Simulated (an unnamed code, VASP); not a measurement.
CaSe: VASP beside the unnamed code

INCAR

```
  ALGO = Normal
  EDIFF = 1E-6
  ENCUT = 520
  GGA = CA
  ISIF = 2
  ISMEAR = 0
  LASPH = True
  LCHARG = False
  LREAL = False
  LWAVE = False
  NBANDS = 15
  NELM = 60
  PREC = Accurate
  SIGMA = 0.05
```

The input KPOINTS:

```
k-points
0
Gamma
  10 10 10
```

The input POSCAR:

```
CaSe
1.0
    0.0000000000      2.7817025014      3.3380430016
    2.7817025014      0.0000000000      3.3380430016
    2.7817025014      2.7817025014      0.0000000000
Ca Se
1 1
Direct
    0.0000000000      0.0000000000      0.0000000000
    0.5000000000      0.5000000000      0.5000000000
```

Input for the unnamed code:

```yaml
crystal:
  lattice:
    - [0.0, 2.7817025014, 3.3380430016]
    - [2.7817025014, 0.0, 3.3380430016]
    - [2.7817025014, 2.7817025014, 0.0]
  atoms:
    - { symbol: Ca, position: [0.0, 0.0, 0.0] }
    - { symbol: Se, position: [0.5, 0.5, 0.5] }
basis:
  ecutwfc: 420
kpoints:
  mp_grid: { grid: [10, 10, 10] }
hamiltonian:
  xc: lda
scf:
  occupations: { method: gaussian, width: 0.05 }
output:
  forces: true
  stress: true
  eigenvalues: true
```

Alike in both runs: task single point; functional LDA; k mesh 10 × 10 × 10; occupations gaussian, width 0.05 eV; no spin polarisation.

```csv
,VASP,unnamed code
version,VASP 6.6.1,unnamed code
potentials or method,"VASP PAW LDA potentials, release 64 (Ca_sv, Se)","scalar-relativistic, plane waves, PAW"
plane-wave cutoff (eV),520,420
valence electrons in the cell,16,26
```

```csv
,VASP,unnamed code,unnamed code less VASP
gap on the k mesh at the Fermi level (eV),1.84,1.86,+0.022
least direct gap on the mesh (eV),2.28,2.28,+0.003
pressure (GPa),0.8,0.5,-0.27
"traceless stress, the component that is largest in VASP (GPa)",-8.23,-8.01,+0.219
```

LDA's correlation is that of Perdew and Zunger in VASP and of Perdew and Wang (1992) in the unnamed code. VASP's potentials hold 16 valence electrons a cell and the unnamed code's 26, so a difference there can come from the potentials and not from the codes.

Cost of the runs:

|  | VASP | unnamed code |
| --- | --- | --- |
| wall time | not given | 2.2 s |
| run on | 1 core | 1 thread |
| processor | Intel Xeon 6975P-C (Granite Rapids) | not recorded |
| launch command | `mpirun -np 1 vasp_std > vasp.out` | `dft run input.yaml --threads 1 --pin off --max-ram 1228MiB --backend cpu --events-out ev --progress --plain --runs-dir out` |

Each run was timed once on a shared host, so it is rough. A run may also have computed things that aren't shown. The unnamed code was a development build.
